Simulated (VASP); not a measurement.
# GaN in VASP: a series of runs

The runs below take GaN through single point, with PBE+D3(BJ).

Everything below comes from runs of VASP 6.6.1. Logs are shortened: lines on timing, memory, paths and dates and some standing lists are left out, and cuts for length are marked.

## (1) The cell of the first run

The cell holds a slab with vacuum, 4 atoms: a = 3.207 Å, b = 3.207 Å, c = 17.500 Å, α = 90.00°, β = 90.00°, γ = 120.00°.

## (2) Single point, PBE+D3(BJ)

INCAR

```
PREC = Accurate
ENCUT = 520
EDIFF = 1E-6
ISMEAR = 0
SIGMA = 0.05
LREAL = F
LASPH = T
NELM = 120
ALGO = Normal
ISIF = 2
LWAVE = F
LCHARG = F
LDIPOL = T
IDIPOL = 3
DIPOL = 0.5 0.5 0.380
GGA = PE
IVDW = 12
NBANDS = 26
GGA_COMPAT = F
NELMDL = -8
```

KPOINTS

```
regular mesh
0
Gamma
  9 9 1
```

POSCAR

```
GaN
1.0
    3.2065727982      0.0000000000      0.0000000000
   -1.6032863991      2.7769735023      0.0000000000
    0.0000000000      0.0000000000     17.5000000000
Ga N
2 2
Direct
    0.3333333333      0.6666666667      0.2571428571
    0.3333333333      0.6666666667      0.5028571429
    0.6666666667      0.3333333333      0.2571428571
    0.0000000000      1.0000000000      0.5028571429
```

Potentials or basis: VASP PAW PBE potentials, release 64 (Ga_d, N).

Command:

```sh
$ cat potpaw_PBE.64/Ga_d/POTCAR potpaw_PBE.64/N/POTCAR > POTCAR
$ mpirun -np 1 vasp_std > vasp.out
```

OUTCAR:

```text
PREC = Accurate
   ENCUT = 520
   EDIFF = 1E-6
   ISMEAR = 0
   LREAL = F
   LASPH = T
   NELM = 120
   ISIF = 2
   GGA = PE
   IVDW = 12
   NELMDL = -8
 IVDW          = 12

 ion  position               nearest neighbor table
   1  0.333  0.667  0.257-   3 1.85   3 1.85   3 1.85
   2  0.333  0.667  0.503-   4 1.85   4 1.85   4 1.85
   3  0.667  0.333  0.257-   1 1.85   1 1.85   1 1.85
   4  0.000  0.000  0.503-   2 1.85   2 1.85   2 1.85

  LATTYP: Found a hexagonal cell.
 ALAT       =     3.2065727982
 C/A-ratio  =     5.4575402155

  Lattice vectors:

 A1 = (   3.2065727982,   0.0000000000,   0.0000000000)
 A2 = (  -1.6032863991,   2.7769735023,   0.0000000000)
 A3 = (   0.0000000000,   0.0000000000,  17.5000000000)

Analysis of symmetry for initial positions (statically):
=====================================================================
 Subroutine PRICEL returns:
 Original cell was already a primitive cell.

 Routine SETGRP: Setting up the symmetry group for a
 hexagonal supercell.

 Subroutine GETGRP returns: Found 12 space group operations
 (whereof  6 operations were pure point group operations)
 out of a pool of 24 trial point group operations.

The static configuration has the point symmetry C_3v.
 The point group associated with its full space group is D_3d.

Analysis of symmetry for dynamics (positions and initial velocities):
=====================================================================
 Subroutine PRICEL returns:
 Original cell was already a primitive cell.

 Routine SETGRP: Setting up the symmetry group for a
 hexagonal supercell.

 Subroutine GETGRP returns: Found 12 space group operations
 (whereof  6 operations were pure point group operations)
 out of a pool of 24 trial point group operations.

The dynamic configuration has the point symmetry C_3v.
 The point group associated with its full space group is D_3d.

 Subroutine INISYM returns: Found 12 space group operations
 (whereof  6 operations are pure point group operations),
 and found     1 'primitive' translations

----------------------------------------------------------------------------------------

                                     Primitive cell

  volume of cell :     155.8299

  direct lattice vectors                    reciprocal lattice vectors
     3.206572798  0.000000000  0.000000000     0.311859441  0.180052132  0.000000000
    -1.603286399  2.776973502  0.000000000     0.000000000  0.360104264  0.000000000
     0.000000000  0.000000000 17.500000000     0.000000000  0.000000000  0.057142857

  length of vectors
     3.206572798  3.206572798 17.500000000     0.360104264  0.360104264  0.057142857

  position of ions in fractional coordinates (direct lattice)
     0.333333333  0.666666667  0.257142857
     0.333333333  0.666666667  0.502857143
     0.666666667  0.333333333  0.257142857
     0.000000000  0.000000000  0.502857143

  ion indices of the primitive-cell ions
   primitive index   ion index
                 1           1
                 2           2
                 3           3
                 4           4

----------------------------------------------------------------------------------------

 KPOINTS: regular mesh

Automatic generation of k-mesh.
 Grid dimensions read from file:
 generate k-points for:    9    9    1

 Generating k-lattice:

  Cartesian coordinates                     Fractional coordinates (reciprocal lattice)
     0.034651049  0.020005792  0.000000000     0.111111111 -0.000000000  0.000000000
     0.000000000  0.040011585  0.000000000     0.000000000  0.111111111  0.000000000
     0.000000000  0.000000000  0.057142857     0.000000000  0.000000000  1.000000000

  Length of vectors
     0.040011585  0.040011585  0.057142857

  Shift w.r.t. Gamma in fractional coordinates (k-lattice)
     0.000000000  0.000000000  0.000000000

 Subroutine IBZKPT returns following result:
 ===========================================

 Found     12 irreducible k-points:

 Following reciprocal coordinates:
            Coordinates               Weight
  0.000000  0.000000  0.000000      1.000000
  0.111111  0.000000  0.000000      6.000000
  0.222222 -0.000000  0.000000      6.000000
  0.333333  0.000000  0.000000      6.000000
  0.444444 -0.000000  0.000000      6.000000
  0.111111  0.111111  0.000000      6.000000
  0.222222  0.111111  0.000000     12.000000
  0.333333  0.111111  0.000000     12.000000
  0.444444  0.111111  0.000000      6.000000
  0.222222  0.222222  0.000000      6.000000
  0.333333  0.222222  0.000000     12.000000
  0.333333  0.333333  0.000000      2.000000
   k-points           NKPTS =     12   k-points in BZ     NKDIM =     12   number of bands    NBANDS=     26
   number of dos      NEDOS =    301   number of ions     NIONS =      4
   total plane-waves  NPLWV =  80640
   dimension x,y,z NGX =    24 NGY =   24 NGZ =  140
   dimension x,y,z NGXF=    48 NGYF=   48 NGZF=  280
   ions per type =               2   2
   NGX,Y,Z   is equivalent  to a cutoff of  12.44, 12.44, 13.30 a.u.
   NGXF,Y,Z  is equivalent  to a cutoff of  24.89, 24.89, 26.60 a.u.
 SYSTEM =  unknown system
   PREC   = accura    normal or accurate (medium, high low for compatibility)
   ISTART =      0    job   : 0-new  1-cont  2-samecut
   ICHARG =      2    charge: 1-file 2-atom 10-const
   ISPIN  =      1    spin polarized calculation?
   LNONCOLLINEAR =      F non collinear calculations
   LSORBIT =      F    spin-orbit coupling
   LASPH  =      T    aspherical Exc in radial PAW
   ENCUT  =  520.0 eV  38.22 Ry    6.18 a.u.   5.96  5.96 32.54*2*pi/ulx,y,z
   NELM   =    120;   NELMIN=  2; NELMDL= -8     # of ELM steps
   EDIFF  = 0.1E-05   stopping-criterion for ELM
   LREAL  =      F    real-space projection
   EDIFFG = 0.1E-04   stopping-criterion for IOM
   NSW    =      0    number of steps for IOM
   IBRION =     -1    ionic relax: 0-MD 1-quasi-New 2-CG
   NFREE  =      0    steps in history (QN), initial steepest desc. (CG)
   ISIF   =      2    stress and relaxation
   ISYM   =      2    0-nonsym 1-usesym 2-fastsym
   POTIM  = 0.5000    time-step for ionic-motion
   TEBEG  =    0.0;   TEEND  =   0.0 temperature during run
   PSTRESS=    0.0 pullay stress
   NELECT =      36.0000    total number of electrons
   NUPDOWN=      -1.0000    fix difference up-down
   EMIN   =  10.00;   EMAX   =-10.00  energy-range for DOS
   EFERMI =   0.00;   METHOD = LEGACY
   ISMEAR =     0;   SIGMA  =   0.05  broadening in eV -4-tet -1-fermi 0-gaus
   EFERMI_NEDOS =   21; number of points for ismear=-14 and -15
   IALGO  =     38    algorithm
   IMIX   =      4    mixing-type and parameters
     AMIX     =   0.40;   BMIX     =  1.00
     AMIX_MAG =   1.60;   BMIX_MAG =  1.00
  volume/ion in A,a.u.               =      38.96       262.90
  Fermi-wavevector in a.u.,A,eV,Ry     =   1.004520  1.898268 13.729108  1.009061
  Thomas-Fermi vector in A             =   2.137141
   LORBIT       =      0    0 simple, 1 ext, 2 COOP (PROOUT), +10 PAW based schemes
   GGA     = PE    functional components
   LHFCALC =     F    Hartree Fock is set to
   AEXX    =    0.0000 exact exchange contribution
   IVDW    =    12    specifies the selected vdW correction
   LEPSILON=     F    determine dielectric tensor
   LRPA    =     F    only Hartree local field effects (RPA)
 non-spin polarized calculation
 Gauss-broadening in eV      SIGMA  =   0.05
  energy-cutoff  :      520.00
  volume of cell :      155.83
 maximum number of plane-waves:      4254
 NGX is ok and might be reduce to    24
   NGX = 11   NGY = 11   NGZ = 65

 dipolmoment           0.000000      0.000000      0.000016 electrons x Angstroem

 number of electron      35.9999991 magnetization

 dipolmoment           0.000000      0.000000     -0.000001 electrons x Angstroem

 Free energy of the ion-electron system (eV)
  ---------------------------------------------------
  ext. energy  EPLUGINS =         0.00000000
  ---------------------------------------------------
  free energy    TOTEN  =       -22.91450300 eV

  energy without entropy =      -22.91450300  energy(sigma->0) =      -22.91450300

 E-fermi :  -2.0452     XC(G=0):  -4.5832

 val. band max:       -2.2999764686   @ k =   0.3333   0.3333   0.0000
 cond. band min:      -0.4027982187   @ k =   0.0000   0.0000   0.0000
 fundamental gap:      1.8971782499
 Fermi energy:        -2.0451783972

 k-point     1 :       0.0000    0.0000    0.0000
  band No.  band energies     occupation
      1     -17.5842      2.00000
      2     -17.5739      2.00000
      3     -15.6529      2.00000
      4     -15.6529      2.00000
      5     -15.6527      2.00000
      6     -15.6527      2.00000
[... 18 lines left out ...]
     25       5.3193      0.00000
     26       7.3958      0.00000

 k-point     2 :       0.1111    0.0000    0.0000
  band No.  band energies     occupation
      1     -17.4915      2.00000
      2     -17.4822      2.00000
      3     -15.6588      2.00000
      4     -15.6587      2.00000
      5     -15.6184      2.00000
      6     -15.6183      2.00000
[... 18 lines left out ...]
     25       5.3546      0.00000
     26       7.5776      0.00000

 k-point     3 :       0.2222   -0.0000    0.0000
  band No.  band energies     occupation
      1     -17.2703      2.00000
      2     -17.2634      2.00000
      3     -15.6563      2.00000
      4     -15.6553      2.00000
      5     -15.5289      2.00000
      6     -15.5288      2.00000
[... 18 lines left out ...]
     25       5.5225      0.00000
     26       6.7866      0.00000

 k-point     4 :       0.3333    0.0000    0.0000
  band No.  band energies     occupation
      1     -17.0584      2.00000
      2     -17.0545      2.00000
      3     -15.6218      2.00000
      4     -15.6196      2.00000
      5     -15.5033      2.00000
      6     -15.5011      2.00000
[... 18 lines left out ...]
     25       5.8466      0.00000
     26       6.6845      0.00000

 k-point     5 :       0.4444   -0.0000    0.0000
  band No.  band energies     occupation
      1     -16.9518      2.00000
      2     -16.9502      2.00000
      3     -15.5839      2.00000
      4     -15.5806      2.00000
      5     -15.5293      2.00000
      6     -15.5267      2.00000
[... 18 lines left out ...]
     25       6.6644      0.00000
     26       7.1313      0.00000

 k-point     6 :       0.1111    0.1111    0.0000
  band No.  band energies     occupation
      1     -17.3342      2.00000
      2     -17.3265      2.00000
      3     -15.6651      2.00000
      4     -15.6645      2.00000
      5     -15.5528      2.00000
      6     -15.5526      2.00000
[... 18 lines left out ...]
     25       5.4438      0.00000
     26       7.0156      0.00000

 k-point     7 :       0.2222    0.1111    0.0000
  band No.  band energies     occupation
      1     -17.1182      2.00000
      2     -17.1132      2.00000
      3     -15.6533      2.00000
      4     -15.6518      2.00000
      5     -15.4864      2.00000
      6     -15.4845      2.00000
[... 18 lines left out ...]
     25       5.9883      0.00000
     26       6.5286      0.00000

 k-point     8 :       0.3333    0.1111    0.0000
  band No.  band energies     occupation
      1     -16.9654      2.00000
      2     -16.9630      2.00000
      3     -15.6168      2.00000
      4     -15.6142      2.00000
      5     -15.5171      2.00000
      6     -15.5148      2.00000
[... 18 lines left out ...]
     25       6.3043      0.00000
     26       6.9671      0.00000

 k-point     9 :       0.4444    0.1111    0.0000
  band No.  band energies     occupation
      1     -16.9165      2.00000
      2     -16.9155      2.00000
      3     -15.5959      2.00000
      4     -15.5927      2.00000
      5     -15.5289      2.00000
      6     -15.5265      2.00000
[... 18 lines left out ...]
     25       7.0119      0.00000
     26       7.2524      0.00000

 k-point    10 :       0.2222    0.2222    0.0000
  band No.  band energies     occupation
      1     -16.9661      2.00000
      2     -16.9633      2.00000
      3     -15.6451      2.00000
      4     -15.6429      2.00000
      5     -15.5075      2.00000
      6     -15.5055      2.00000
[... 18 lines left out ...]
     25       6.1690      0.00000
     26       6.8446      0.00000

 k-point    11 :       0.3333    0.2222    0.0000
  band No.  band energies     occupation
      1     -16.8812      2.00000
      2     -16.8801      2.00000
      3     -15.6278      2.00000
      4     -15.6249      2.00000
      5     -15.5186      2.00000
      6     -15.5168      2.00000
[... 18 lines left out ...]
     25       6.7822      0.00000
     26       7.3616      0.00000

 k-point    12 :       0.3333    0.3333    0.0000
  band No.  band energies     occupation
      1     -16.8468      2.00000
      2     -16.8468      2.00000
      3     -15.6333      2.00000
      4     -15.6302      2.00000
      5     -15.5141      2.00000
      6     -15.5141      2.00000
[... 18 lines left out ...]
     25       7.0123      0.00000
     26       7.0123      0.00000

------------------------ aborting loop because EDIFF is reached ----------------------------------------

 vacuum level on the upper side and lower side of the slab       (xc-potential included)        -0.156        -0.157

 Edisp (eV)   -0.45766

 E8    (eV) :    -0.1887

  FORCE on cell =-STRESS in cart. coord.  units (eV):
  Direction    XX          YY          ZZ          XY          YZ          ZX
  --------------------------------------------------------------------------------------
  -------------------------------------------------------------------------------------
  Total      -0.20931    -0.20931    -0.31812    -0.00000     0.00000     0.00000
  in kB      -2.15208    -2.15208    -3.27077    -0.00000     0.00000     0.00000
  external pressure =       -2.52 kB  Pullay stress =        0.00 kB

 VOLUME and BASIS-vectors are now :
 -----------------------------------------------------------------------------
  energy-cutoff  :      520.00
  volume of cell :      155.83
      direct lattice vectors                 reciprocal lattice vectors
     3.206572798  0.000000000  0.000000000     0.311859441  0.180052132  0.000000000
    -1.603286399  2.776973502  0.000000000     0.000000000  0.360104264  0.000000000
     0.000000000  0.000000000 17.500000000     0.000000000  0.000000000  0.057142857

 POSITION                                       TOTAL-FORCE (eV/Angst)
 -----------------------------------------------------------------------------------
     -0.00000      1.85132      4.50000         0.000000      0.000000      0.061018
     -0.00000      1.85132      8.80000         0.000000      0.000000     -0.061018
      1.60329      0.92566      4.50000        -0.000000     -0.000000      0.006378
      0.00000      0.00000      8.80000         0.000000      0.000000     -0.006378
 -----------------------------------------------------------------------------------
    total drift:                               -0.000000      0.000000      0.000071

  FREE ENERGIE OF THE ION-ELECTRON SYSTEM (eV)
  ---------------------------------------------------
  free  energy   TOTEN  =       -23.3721630609 eV

  energy  without entropy=      -23.3721630609  energy(sigma->0) =      -23.37216306

 vacuum level on the upper side and lower side of the slab         2.929         2.930
```

Wall time 58 s (1 thread of Intel Xeon (Emerald Rapids), shared host); peak memory 0.27 GiB.

Results:

* Free energy: -23.3722 eV
* Largest force: 0.061 eV/Å
* Band gap on the k mesh: 1.90 eV (least direct gap 2.19 eV)
* Dispersion energy per atom: -0.114 eV

Forces on the atoms (eV/Å):
```
Ga   0.000  0.000  0.061
Ga   0.000  0.000 -0.061
N    0.000  0.000  0.006
N    0.000  0.000 -0.006
```

Levels at points of the mesh, in eV from the valence-band top:
```csv
k point,band 15,band 16,band 17,band 18,band 19,band 20,band 21,band 22
"(0.00, 0.00, 0.00)",-0.29,-0.29,-0.29,-0.29,1.90,2.64,4.80,5.20
```

## (3) Single point, PBE+D3(BJ)

INCAR

```
SYSTEM = GaN
  PREC = Accurate
  ENCUT = 520
  EDIFF = 1E-6
  ISMEAR = 0
  SIGMA = 0.05
  LREAL = .FALSE.
  LASPH = .TRUE.
  NELM = 120
  ALGO = Normal
  ISIF = 2
  LWAVE = .FALSE.
  LCHARG = .FALSE.
  LDIPOL = .TRUE.
  IDIPOL = 3
  DIPOL = 0.5 0.5 0.391
  GGA = PE
  IVDW = 12
  NBANDS = 26
  GGA_COMPAT = .FALSE.
  NELMDL = -8
```

KPOINTS

```
regular mesh
0
G
  9 9 1
  0 0 0
```

POSCAR

```
GaN
1.0
    3.2065727982      0.0000000000      0.0000000000
   -1.6032863991      2.7769735023      0.0000000000
    0.0000000000      0.0000000000     17.5000000000
Ga N
2 2
Direct
    0.3333333333      0.6666666667      0.2571428571
    0.3333333333      0.6666666667      0.5257142857
    0.6666666667      0.3333333333      0.2571428571
    0.0000000000      1.0000000000      0.5257142857
```

Potentials or basis: VASP PAW PBE potentials, release 64 (Ga_d, N).

Command:

```sh
$ cat potpaw_PBE.64/Ga_d/POTCAR potpaw_PBE.64/N/POTCAR > POTCAR
$ mpirun -np 1 vasp_std > vasp.out
```

OUTCAR:

```text
SYSTEM = GaN
   PREC = Accurate
   ENCUT = 520
   EDIFF = 1E-6
   ISMEAR = 0
   LREAL = .FALSE.
   LASPH = .TRUE.
   NELM = 120
   ISIF = 2
   GGA = PE
   IVDW = 12
   NELMDL = -8
 IVDW          = 12

 ion  position               nearest neighbor table
   1  0.333  0.667  0.257-   3 1.85   3 1.85   3 1.85
   2  0.333  0.667  0.526-   4 1.85   4 1.85   4 1.85
   3  0.667  0.333  0.257-   1 1.85   1 1.85   1 1.85
   4  0.000  0.000  0.526-   2 1.85   2 1.85   2 1.85

[... 546 lines left out ...]
  Direction    XX          YY          ZZ          XY          YZ          ZX
  --------------------------------------------------------------------------------------
  -------------------------------------------------------------------------------------
  Total      -0.19168    -0.19168    -0.30454    -0.00000    -0.00000     0.00000
  in kB      -1.97075    -1.97075    -3.13112    -0.00000    -0.00000     0.00000
  external pressure =       -2.36 kB  Pullay stress =        0.00 kB

 VOLUME and BASIS-vectors are now :
 -----------------------------------------------------------------------------
  energy-cutoff  :      520.00
  volume of cell :      155.83
      direct lattice vectors                 reciprocal lattice vectors
     3.206572798  0.000000000  0.000000000     0.311859441  0.180052132  0.000000000
    -1.603286399  2.776973502  0.000000000     0.000000000  0.360104264  0.000000000
     0.000000000  0.000000000 17.500000000     0.000000000  0.000000000  0.057142857

 POSITION                                       TOTAL-FORCE (eV/Angst)
 -----------------------------------------------------------------------------------
     -0.00000      1.85132      4.50000        -0.000000      0.000000      0.049246
     -0.00000      1.85132      9.20000         0.000000     -0.000000     -0.049246
      1.60329      0.92566      4.50000         0.000000      0.000000      0.008849
      0.00000      0.00000      9.20000        -0.000000      0.000000     -0.008849
 -----------------------------------------------------------------------------------
    total drift:                               -0.000000      0.000000     -0.000279

  FREE ENERGIE OF THE ION-ELECTRON SYSTEM (eV)
  ---------------------------------------------------
  free  energy   TOTEN  =       -23.3468322703 eV

  energy  without entropy=      -23.3468322703  energy(sigma->0) =      -23.34683227

 vacuum level on the upper side and lower side of the slab         2.991         2.992
```

stdout:

```text
POSCAR found type information on POSCAR GaN
 POSCAR found :  2 types and       4 ions
 scaLAPACK will be used
 LDA part: xc-table for (Slater+PW92), standard interpolation
 POSCAR, INCAR and KPOINTS ok, starting setup
 FFT: planning ... GRIDC
 FFT: planning ... GRID_SOFT
 FFT: planning ... GRID
 WAVECAR not read
 entering main loop
```

It took 73 s on 1 thread of Intel Xeon (Emerald Rapids), shared host; peak memory 0.27 GiB.

What came out:

* Free energy: -23.3468 eV
* Largest force: 0.049 eV/Å
* Band gap on the k mesh: 1.94 eV (least direct gap 2.24 eV)
* Dispersion energy per atom: -0.108 eV

Forces in eV/Å, atoms in the order of the input:
```
Ga   0.000  0.000  0.049
Ga   0.000  0.000 -0.049
N    0.000  0.000  0.009
N    0.000  0.000 -0.009
```

Levels at points of the mesh, in eV from the valence-band top:
| k point | band 14 | band 15 | band 16 | band 17 | band 18 | band 19 | band 20 | band 21 | band 22 | band 23 |
| --- | --- | --- | --- | --- | --- | --- | --- | --- | --- | --- |
| (0.00, 0.00, 0.00) | -2.43 | -0.30 | -0.30 | -0.30 | -0.30 | 1.94 | 2.53 | 4.77 | 5.20 | 5.80 |
